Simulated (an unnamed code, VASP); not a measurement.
## Sb5Se: VASP beside the unnamed code

Contents of INCAR:

```
PREC = Accurate ; ENCUT = 600
EDIFF = 1E-6 ; ISMEAR = -1
SIGMA = 0.1 ; LREAL = F
LASPH = T ; NELM = 80
ALGO = Fast ; ISIF = 3
LWAVE = F ; LCHARG = F
GGA = PE ; IBRION = 2
NSW = 100 ; EDIFFG = -0.01
```

The input KPOINTS:

```
regular mesh
0
Gamma
  6 6 8
```

The input POSCAR:

```
Sb5Se
1.0
    6.4248273100      0.0000000000      0.0000000000
   -3.2124136600      5.5640636700      0.0000000000
    0.0000000000      0.0000000000      5.3663101100
Sb Se
5 1
Direct
    0.3333333300      0.6666666700      0.0000000000
    0.6666666700      0.3333333300      0.0000000000
    0.5000000000      0.0000000000      0.5000000000
    0.5000000000      0.5000000000      0.5000000000
    0.0000000000      0.5000000000      0.5000000000
    0.0000000000      0.0000000000      0.0000000000
```

Input for the unnamed code:

```yaml
crystal:
  lattice:
    - [6.42482731, 0.0, 0.0]
    - [-3.21241366, 5.56406367, 0.0]
    - [0.0, 0.0, 5.36631011]
  atoms:
    - { symbol: Sb, position: [0.33333333, 0.66666667, 0.0] }
    - { symbol: Sb, position: [0.66666667, 0.33333333, 0.0] }
    - { symbol: Sb, position: [0.5, 0.0, 0.5] }
    - { symbol: Sb, position: [0.5, 0.5, 0.5] }
    - { symbol: Sb, position: [0.0, 0.5, 0.5] }
    - { symbol: Se, position: [0.0, 0.0, 0.0] }
basis:
  ecutwfc: 420
kpoints:
  mp_grid: { grid: [6, 6, 8] }
hamiltonian:
  xc: pbe
scf:
  occupations: { method: fermi_dirac, width: 0.025 }
output:
  forces: true
  eigenvalues: true
  stress: true
relax:
  adjacent_minimum: "off"
  f_tol: 0.01
  max_steps: 80
  cell: { stress_tol: 0.05 }
```

Alike in both runs: task relaxation of cell and atoms; functional PBE; k mesh 6 × 6 × 8; no spin polarisation.

```csv
,VASP,unnamed code
version,VASP 6.6.1,unnamed code
potentials or method,"VASP PAW PBE potentials, release 64 (Sb, Se)","scalar-relativistic, plane waves, PAW"
plane-wave cutoff (eV),600,420
occupations,"fermi-dirac, width 0.1 eV","fermi-dirac, width 0.025 eV"
valence electrons in the cell,31,91
```

```csv
,VASP,unnamed code,unnamed code less VASP
"gap on the k mesh at the Fermi level, each at its own relaxed structure (eV)",none,none,-
relaxed volume (Å³/atom),29.32,29.28,-0.038
relaxed length of the cell vector where the two differ most in proportion (Å),5.643,5.627,-0.0161
```

A gap of «none» marks a metal or a gap that the smearing closes. VASP's potentials hold 31 valence electrons a cell and the unnamed code's 91, so a difference there can come from the potentials and not from the codes.

Spin-orbit coupling is off throughout.

Cost of the runs:

- unnamed code: 88 s of wall time on 1 thread of an Intel Xeon Platinum 8488C (Sapphire Rapids), started by `dft run input.yaml --threads 1 --pin off --max-ram 2560MiB --backend cpu --events-out ev --progress --plain --runs-dir out`.

Each time is that of a single run on a host shared with other jobs, which can slow it. The unnamed code's time covers its whole relaxation, of 6 steps. The unnamed code was a development build.
